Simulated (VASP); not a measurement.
# CsCd (F-43m) in VASP: single point with PBE

Aim: the single point of CsCd with PBE.

Program: VASP 6.6.1. These are calculated values, not measurements. Logs are shortened: lines on timing, memory, paths and dates and some standing lists are left out, and cuts for length are marked.

## (1) The cell of the first run

The structure is cubic, space group F-43m (No. 216). The conventional cell has a = 6.852 Å, b = 6.852 Å, c = 6.852 Å, α = 90.00°, β = 90.00°, γ = 90.00°. Within 3.9 Å of Cd (site symmetry -43m) lie 4 Cs at 2.97 Å. Within 3.9 Å of Cs (site symmetry -43m) lie 4 Cd at 2.97 Å.

## (2) Single point, PBE

The input, POSCAR:

```
CsCd
1.0
    0.0000000000      3.4257940000      3.4257940000
    3.4257940000      0.0000000000      3.4257940000
    3.4257940000      3.4257940000      0.0000000000
Cd Cs
1 1
Direct
    0.0000000000      0.0000000000      0.0000000000
    0.2500000000      0.2500000000      0.2500000000
```

The input, INCAR.step1:

```
ALGO = Normal ; EDIFF = 1E-6
ENCUT = 400 ; GGA = PE
GGA_COMPAT = False ; ISIF = 2
ISMEAR = -1 ; LASPH = True
LCHARG = True ; LORBIT = 11
LREAL = False ; LWAVE = False
NBANDS = 18 ; NEDOS = 2001
NELM = 120 ; PREC = Accurate
SIGMA = 0.1
```

The input, KPOINTS.step1:

```
k-points
0
Gamma
  9 9 9
```

The input, INCAR.step2:

```
ALGO = Normal ; EDIFF = 1E-6
ENCUT = 400 ; GGA = PE
GGA_COMPAT = False ; ICHARG = 11
ISIF = 2 ; ISMEAR = -5
LASPH = True ; LCHARG = False
LORBIT = 10 ; LREAL = False
LWAVE = False ; NEDOS = 2001
NELM = 120 ; PREC = Accurate
SIGMA = 0.1
```

The input, KPOINTS.step2:

```
k-points
0
Gamma
  14 14 14
```

Potentials or basis: VASP PAW PBE potentials, release 64 (Cd, Cs_sv).

Started as:

```sh
> cat potpaw_PBE.64/Cd/POTCAR potpaw_PBE.64/Cs_sv/POTCAR > POTCAR
> cp INCAR.step1 INCAR
> cp KPOINTS.step1 KPOINTS
> mpirun -np 1 vasp_std > vasp.out
> cp INCAR.step2 INCAR
> cp KPOINTS.step2 KPOINTS
> mpirun -np 1 vasp_std > vasp.out
```

OUTCAR:

```text
EDIFF = 1E-6
   ENCUT = 400
   GGA = PE
   ICHARG = 11
   ISIF = 2
   ISMEAR = -5
   LASPH = True
   LORBIT = 10
   LREAL = False
   NELM = 120
   PREC = Accurate

 ion  position               nearest neighbor table
   1  0.000  0.000  0.000-   2 2.97   2 2.97   2 2.97   2 2.97
   2  0.250  0.250  0.250-   1 2.97   1 2.97   1 2.97   1 2.97

  LATTYP: Found a face centered cubic cell.
 ALAT       =     6.8515880000

  Lattice vectors:

 A1 = (   0.0000000000,   3.4257940000,   3.4257940000)
 A2 = (   3.4257940000,   0.0000000000,   3.4257940000)
 A3 = (   3.4257940000,   3.4257940000,   0.0000000000)

Analysis of symmetry for initial positions (statically):
=====================================================================
 Subroutine PRICEL returns:
 Original cell was already a primitive cell.

 Routine SETGRP: Setting up the symmetry group for a
 face centered cubic supercell.

 Subroutine GETGRP returns: Found 24 space group operations
 (whereof 24 operations were pure point group operations)
 out of a pool of 48 trial point group operations.

The static configuration has the point symmetry T_d .

Analysis of symmetry for dynamics (positions and initial velocities):
=====================================================================
 Subroutine PRICEL returns:
 Original cell was already a primitive cell.

 Routine SETGRP: Setting up the symmetry group for a
 face centered cubic supercell.

 Subroutine GETGRP returns: Found 24 space group operations
 (whereof 24 operations were pure point group operations)
 out of a pool of 48 trial point group operations.

The dynamic configuration has the point symmetry T_d .

 Subroutine INISYM returns: Found 24 space group operations
 (whereof 24 operations are pure point group operations),
 and found     1 'primitive' translations

----------------------------------------------------------------------------------------

                                     Primitive cell

  volume of cell :      80.4107

  direct lattice vectors                    reciprocal lattice vectors
     0.000000000  3.425794000  3.425794000    -0.145951566  0.145951566  0.145951566
     3.425794000  0.000000000  3.425794000     0.145951566 -0.145951566  0.145951566
     3.425794000  3.425794000  0.000000000     0.145951566  0.145951566 -0.145951566

  length of vectors
     4.844804337  4.844804337  4.844804337     0.252795528  0.252795528  0.252795528

  position of ions in fractional coordinates (direct lattice)
     0.000000000  0.000000000  0.000000000
     0.250000000  0.250000000  0.250000000

  ion indices of the primitive-cell ions
   primitive index   ion index
                 1           1
                 2           2

----------------------------------------------------------------------------------------

 KPOINTS: k-points

Automatic generation of k-mesh.
 Grid dimensions read from file:
 generate k-points for:   14   14   14

 Generating k-lattice:

  Cartesian coordinates                     Fractional coordinates (reciprocal lattice)
    -0.010425112  0.010425112  0.010425112     0.071428571  0.000000000  0.000000000
     0.010425112 -0.010425112  0.010425112     0.000000000  0.071428571  0.000000000
     0.010425112  0.010425112 -0.010425112     0.000000000  0.000000000  0.071428571

  Length of vectors
     0.018056823  0.018056823  0.018056823

  Shift w.r.t. Gamma in fractional coordinates (k-lattice)
     0.000000000  0.000000000  0.000000000

 TETIRR: Found    389 inequivalent tetrahedra from    16464

 Subroutine IBZKPT returns following result:
 ===========================================

 Found    104 irreducible k-points:

 Following reciprocal coordinates:
            Coordinates               Weight
  0.000000  0.000000  0.000000      1.000000
  0.071429  0.000000  0.000000      8.000000
  0.142857  0.000000  0.000000      8.000000
  0.214286  0.000000  0.000000      8.000000
  0.285714  0.000000  0.000000      8.000000
  0.357143  0.000000  0.000000      8.000000
[... 16 lines left out ...]
  0.214286  0.142857  0.000000     24.000000
  0.285714  0.142857  0.000000     24.000000
 [... further k-points ...]
   k-points           NKPTS =    104   k-points in BZ     NKDIM =    104   number of bands    NBANDS=     14
   number of dos      NEDOS =   2001   number of ions     NIONS =      2
   total plane-waves  NPLWV =  32768
   dimension x,y,z NGX =    32 NGY =   32 NGZ =   32
   dimension x,y,z NGXF=    64 NGYF=   64 NGZF=   64
   ions per type =               1   1
   NGX,Y,Z   is equivalent  to a cutoff of  10.98, 10.98, 10.98 a.u.
   NGXF,Y,Z  is equivalent  to a cutoff of  21.96, 21.96, 21.96 a.u.
 SYSTEM =  unknown system
   PREC   = accura    normal or accurate (medium, high low for compatibility)
   ISTART =      0    job   : 0-new  1-cont  2-samecut
   ICHARG =     11    charge: 1-file 2-atom 10-const
   ISPIN  =      1    spin polarized calculation?
   LNONCOLLINEAR =      F non collinear calculations
   LSORBIT =      F    spin-orbit coupling
   LASPH  =      T    aspherical Exc in radial PAW
   ENCUT  =  400.0 eV  29.40 Ry    5.42 a.u.   7.90  7.90  7.90*2*pi/ulx,y,z
   NELM   =    120;   NELMIN=  2; NELMDL=  0     # of ELM steps
   EDIFF  = 0.1E-05   stopping-criterion for ELM
   LREAL  =      F    real-space projection
[... 7 lines left out ...]
   TEBEG  =    0.0;   TEEND  =   0.0 temperature during run
   PSTRESS=    0.0 pullay stress
   NELECT =      21.0000    total number of electrons
   NUPDOWN=      -1.0000    fix difference up-down
   EMIN   =  10.00;   EMAX   =-10.00  energy-range for DOS
   EFERMI =   0.00;   METHOD = LEGACY
   ISMEAR =    -5;   SIGMA  =   0.10  broadening in eV -4-tet -1-fermi 0-gaus
   EFERMI_NEDOS =   21; number of points for ismear=-14 and -15
   IALGO  =     38    algorithm
   IMIX   =      4    mixing-type and parameters
     AMIX     =   0.40;   BMIX     =  1.00
     AMIX_MAG =   1.60;   BMIX_MAG =  1.00
  volume/ion in A,a.u.               =      40.21       271.32
  Fermi-wavevector in a.u.,A,eV,Ry     =   1.046430  1.977465 14.898583  1.095015
  Thomas-Fermi vector in A             =   2.181267
   LORBIT       =     10    0 simple, 1 ext, 2 COOP (PROOUT), +10 PAW based schemes
   GGA     = PE    functional components
   LHFCALC =     F    Hartree Fock is set to
   AEXX    =    0.0000 exact exchange contribution
   IVDW    =     0    specifies the selected vdW correction
   LEPSILON=     F    determine dielectric tensor
   LRPA    =     F    only Hartree local field effects (RPA)
 non-spin polarized calculation
 Fermi weights with tetrahedron method with Bloechl corrections
  energy-cutoff  :      400.00
  volume of cell :       80.41
 maximum number of plane-waves:      1476

 number of electron      21.0000009 magnetization

 Free energy of the ion-electron system (eV)
  ---------------------------------------------------
  ext. energy  EPLUGINS =         0.00000000
  ---------------------------------------------------
  free energy    TOTEN  =         0.81859201 eV

  energy without entropy =        0.81859201  energy(sigma->0) =        0.81859201

 E-fermi :   2.4140     XC(G=0):  -8.2596

 val. band max:        2.3675594624   @ k =  -0.2857   0.4286   0.2143
 cond. band min:       2.4234696850   @ k =  -0.1429   0.2143   0.0714
 fundamental gap:      0.0559102226
 Fermi energy:         2.4139530878

 k-point     1 :       0.0000    0.0000    0.0000
  band No.  band energies     occupation
      1     -20.8111      2.00000
      2      -8.4940      2.00000
      3      -8.4940      2.00000
      4      -8.4940      2.00000
      5      -7.2589      2.00000
      6      -7.2589      2.00000
      7      -6.2330      2.00000
      8      -6.2330      2.00000
      9      -6.2330      2.00000
     10      -2.0752      2.00000
     11       3.3010      0.00000
     12       3.3010      0.00000
     13       3.3010      0.00000
     14       6.3880      0.00000

 k-point     2 :       0.0714    0.0000    0.0000
  band No.  band energies     occupation
      1     -20.8090      2.00000
      2      -8.4924      2.00000
      3      -8.4895      2.00000
      4      -8.4895      2.00000
      5      -7.2592      2.00000
      6      -7.2592      2.00000
      7      -6.2884      2.00000
      8      -6.2442      2.00000
      9      -6.2442      2.00000
     10      -1.9878      2.00000
     11       3.1757      0.00000
     12       3.3380      0.00000
     13       3.3380      0.00000
     14       6.6225      0.00000

 k-point     3 :       0.1429    0.0000    0.0000
  band No.  band energies     occupation
      1     -20.8029      2.00000
      2      -8.4866      2.00000
      3      -8.4766      2.00000
      4      -8.4766      2.00000
      5      -7.2596      2.00000
      6      -7.2596      2.00000
      7      -6.4375      2.00000
      8      -6.2759      2.00000
      9      -6.2759      2.00000
     10      -1.7508      2.00000
     11       2.9121      0.00000
     12       3.4347      0.00000
     13       3.4347      0.00000
     14       6.4355      0.00000

 k-point     4 :       0.2143    0.0000    0.0000
  band No.  band energies     occupation
      1     -20.7942      2.00000
      2      -8.4735      2.00000
      3      -8.4579      2.00000
      4      -8.4579      2.00000
      5      -7.2596      2.00000
      6      -7.2596      2.00000
      7      -6.6415      2.00000
      8      -6.3223      2.00000
      9      -6.3223      2.00000
     10      -1.4281      2.00000
     11       2.6783      0.00000
     12       3.5501      0.00000
     13       3.5501      0.00000
     14       6.3224      0.00000

 k-point     5 :       0.2857    0.0000    0.0000
  band No.  band energies     occupation
      1     -20.7845      2.00000
      2      -8.4505      2.00000
      3      -8.4369      2.00000
      4      -8.4369      2.00000
      5      -7.2581      2.00000
      6      -7.2581      2.00000
      7      -6.8585      2.00000
      8      -6.3749      2.00000
      9      -6.3749      2.00000
     10      -1.1009      2.00000
     11       2.5717      0.00000
[... 276 lines left out ...]
 k-point    22 :       0.1429    0.1429    0.0000
  band No.  band energies     occupation
      1     -20.8002      2.00000
      2      -8.5053      2.00000
      3      -8.4597      2.00000
      4      -8.4597      2.00000
      5      -7.2683      2.00000
      6      -7.2527      2.00000
      7      -6.4115      2.00000
      8      -6.3367      2.00000
      9      -6.3367      2.00000
     10      -1.6379      2.00000
     11       2.6899     -0.07872
     12       3.5618      0.00000
     13       3.5618      0.00000
     14       5.7421      0.00000

 k-point    23 :       0.2143    0.1429    0.0000
  band No.  band energies     occupation
      1     -20.7937      2.00000
      2      -8.5052      2.00000
      3      -8.4408      2.00000
      4      -8.4403      2.00000
      5      -7.2718      2.00000
      6      -7.2500      2.00000
      7      -6.5475      2.00000
      8      -6.3906      2.00000
      9      -6.3698      2.00000
     10      -1.3867      2.00000
     11       2.4768      0.43531
     12       3.6696      0.00000
     13       3.7043      0.00000
     14       5.4765      0.00000

 k-point    24 :       0.2857    0.1429    0.0000
  band No.  band energies     occupation
      1     -20.7852      2.00000
      2      -8.4942      2.00000
      3      -8.4179      2.00000
      4      -8.4179      2.00000
      5      -7.2726      2.00000
      6      -7.2474      2.00000
      7      -6.7372      2.00000
      8      -6.4476      2.00000
      9      -6.4083      2.00000
     10      -1.0759      2.00000
     11       2.3429      1.61178
     12       3.6844      0.00000
     13       3.8364      0.00000
     14       5.4655      0.00000

 [... further k-points ...]

------------------------ aborting loop because EDIFF is reached ----------------------------------------

  FORCE on cell =-STRESS in cart. coord.  units (eV):
  Direction    XX          YY          ZZ          XY          YZ          ZX
  --------------------------------------------------------------------------------------
  -------------------------------------------------------------------------------------
  Total        6.1289553      6.1289553      6.1289553      0.0000000     -0.0000000      0.0000000
  in kB      122.1190193    122.1190193    122.1190193      0.0000000     -0.0000000      0.0000000
  external PRESSURE =     122.1190193 kB  Pullay stress =       0.0000000 kB

 VOLUME and BASIS-vectors are now :
 -----------------------------------------------------------------------------
  energy-cutoff  :      400.00
  volume of cell :       80.41
      direct lattice vectors                 reciprocal lattice vectors
     0.000000000  3.425794000  3.425794000    -0.145951566  0.145951566  0.145951566
     3.425794000  0.000000000  3.425794000     0.145951566 -0.145951566  0.145951566
     3.425794000  3.425794000  0.000000000     0.145951566  0.145951566 -0.145951566

 POSITION                                       TOTAL-FORCE (eV/Angst)
 -----------------------------------------------------------------------------------
      0.00000      0.00000      0.00000         0.000000      0.000000      0.000000
      1.71290      1.71290      1.71290        -0.000000     -0.000000     -0.000000
 -----------------------------------------------------------------------------------
    total drift:                               -0.000000     -0.000000     -0.000000

  FREE ENERGIE OF THE ION-ELECTRON SYSTEM (eV)
  ---------------------------------------------------
  free  energy   TOTEN  =         0.8185920067 eV

  energy  without entropy=        0.8185920067  energy(sigma->0) =        0.81859201

 total charge

# of ion       s       p       d       tot
------------------------------------------
    1        0.821   0.158   9.481  10.460
    2        1.872   4.620   0.164   6.656
--------------------------------------------------
tot          2.693   4.778   9.645  17.116
```

Wall time 55 s (1 thread of Intel Xeon 8481C, shared host); peak memory 0.23 GiB.

Results:

```
Valence electrons inside the program's atomic spheres : Cd 10.46; Cs 6.66
```

Caveat: spin-orbit coupling is left out, which moves the levels of the heavy elements.
